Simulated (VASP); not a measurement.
HfO2, 12 atoms in the cell. Symmetry: Pbcn, No. 60, orthorhombic system. Conventional cell: a = 5.005 Å, b = 5.219 Å, c = 5.033 Å, α = 90.00°, β = 90.00°, γ = 90.00°. Within 2.6 Å of Hf (site symmetry 2) lie 6 O at 2.00 to 2.13 Å. O (site symmetry 1) has 4 Hf at 2.00 to 2.74 Å and 6 O at 2.51 to 2.81 Å within 2.9 Å. 

| Item | Value |
| --- | --- |
| Program | VASP 6.6.1 |
| Task | single point |
| Functional | LDA |
| Potentials or basis | VASP PAW LDA potentials, release 64 (Hf_pv, O) |
| Cutoff | 600 eV |
| k mesh | 4 × 4 × 4 |
| Occupations | gaussian, width 0.1 eV |
| Spin | no spin polarisation |
| Dipole correction | no |
| Further INCAR settings | ALGO = Normal; EDIFF = 1e-06; NBANDS = 56 |

Potentials or basis: VASP PAW LDA potentials, release 64 (Hf_pv, O).

Command:

```console
$ cat potpaw_LDA.64/Hf_pv/POTCAR potpaw_LDA.64/O/POTCAR > POTCAR
$ mpirun -np 1 vasp_std > vasp.out
```

Hardware: 1 thread of Oxide Virtual Turin-like Processor (shared host).

**Question.** How long does it take, and how much memory?

**Answer.** Wall time 4.5 min on 1 thread of Oxide Virtual Turin-like Processor, with other jobs on the host, peak memory 0.28 GiB. Counts: scf iterations 13, k points 27.
